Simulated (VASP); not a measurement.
Set up this calculation in VASP 6.6.1, as the native input.

```
Task                   : single point
Functional             : PBE
Potentials or basis    : VASP PAW PBE potentials, release 64 (Al, C, H)
Cutoff                 : 520 eV
k mesh                 : 3 × 3 × 1
Occupations            : fermi-dirac, width 0.05 eV
Spin                   : no spin polarisation
Dipole correction      : no
Further INCAR settings : ALGO = Normal; EDIFF = 1e-06; NBANDS = 36; NELMDL = -8
```

The structure of Al12H3C lies in POSCAR:

```
Al12H3C
1.0
    5.7275650000      0.0000000000      0.0000000000
    2.8637820000      4.9602170000      0.0000000000
    0.0000000000      0.0000000000     16.6765370000
Al C H
12 1 3
Direct
    0.1666666208      0.1666667003      0.0599644878
    0.6666667081      0.1666667003      0.0599644878
    0.1666666712      0.6666665995      0.0599644878
    0.6666667585      0.6666665995      0.0599644878
   -0.1686810669      0.3346615682      0.1986658861
    0.3327693362      0.3323150983      0.2021877204
   -0.1685422337      0.8345874787      0.2018483214
    0.3327881821      0.8349483500      0.2021276959
   -0.0051891717      0.0072674240      0.3374987865
    0.4983985345      0.0008705264      0.3620841665
   -0.0063277628      0.4994733093      0.3375144972
    0.5043665292      0.4977745933      0.3376382639
    0.4901703492      0.0069367933      0.4836634248
    0.6955858261     -0.0770708217      0.5074541555
    0.3668784378      0.2149611600      0.5053164815
    0.4033564579     -0.1135974495      0.5061077129
```

One way to write it, as run:

INCAR

```
SYSTEM = Al12H3C
  PREC = Accurate
  ENCUT = 520
  EDIFF = 1E-6
  ISMEAR = -1
  SIGMA = 0.05
  LREAL = .FALSE.
  LASPH = .TRUE.
  NELM = 120
  ALGO = Normal
  ISIF = 2
  LWAVE = .FALSE.
  LCHARG = .FALSE.
  GGA = PE
  NBANDS = 36
  GGA_COMPAT = .FALSE.
  NELMDL = -8
```

KPOINTS

```
regular mesh
0
G
  3 3 1
  0 0 0
```

Potentials or basis: VASP PAW PBE potentials, release 64 (Al, C, H).

Command:

```console
$ cat potpaw_PBE.64/Al/POTCAR potpaw_PBE.64/C/POTCAR potpaw_PBE.64/H/POTCAR > POTCAR
$ mpirun -np 1 vasp_std > vasp.out
```

Results of the run:

```yaml
Largest_force: 0.074 eV/Å
Band_gap_on_the_k_mesh: zero (an odd number of electrons rules out a gap without spin polarisation)
```

Caveat: the k points lie up to 0.42 Å⁻¹ apart, too coarse for converged energies and pressures of a metal; there is no dipole correction, which matters where the two faces differ.

It took 3.6 min on 1 thread of Intel(R) Xeon(R) Processor (Emerald Rapids), on a shared host, peak memory 0.65 GiB.
